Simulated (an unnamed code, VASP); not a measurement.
# Al3H: VASP beside the unnamed code

```xyz
4
Lattice="3.9003 0.0000 0.0000 0.0000 3.9003 0.0000 0.0000 0.0000 3.9003" Properties=species:S:1:pos:R:3 pbc="T T T"
Al    0.0000    1.9501    1.9501
Al    1.9501    0.0000    1.9501
Al    1.9501    1.9501    0.0000
H     0.0000    0.0000    0.0000
```

Change from the starting cell: species swapped into the ZrAl3 type (Pm-3m, No. 221).

Alike in both runs: functional PBE; k mesh 12 × 12 × 12; occupations gaussian, width 0.1 eV; no spin polarisation.

The unnamed code relaxed the structure, and its values are those at the end. VASP's run is a single point on that final structure, the one shown.

|  | VASP | unnamed code |
| --- | --- | --- |
| version | VASP 6.6.1 | unnamed code |
| potentials or method | VASP PAW PBE potentials, release 64 (Al, H) | scalar-relativistic, plane waves, PAW |
| plane-wave cutoff (eV) | 520 | 420 |
| valence electrons in the cell | 10 | 10 |

```tsv
	VASP	unnamed code	unnamed code less VASP
gap on the k mesh at the Fermi level (eV)	none	none	-
pressure (GPa)	0.0	0.0	+0.04
```

A gap of «none» marks a metal or a gap that the smearing closes.

Time and hardware:

|  | VASP | unnamed code |
| --- | --- | --- |
| wall time | not given | 11 s |
| run on | 1 core | 1 thread |
| processor | AMD EPYC 7R13 (Zen 3) | Arm Neoverse V2 |
| launch command | `mpirun -np 1 vasp_std > vasp.out` | `dft run input.yaml --threads 1 --pin off --max-ram 2560MiB --backend cpu --events-out ev --progress --plain --runs-dir out` |

Each time is that of a single run on a host shared with other jobs, which can slow it. The unnamed code's time covers its whole relaxation, of 4 steps. The unnamed code was a development build. These times show the scale of the cost.
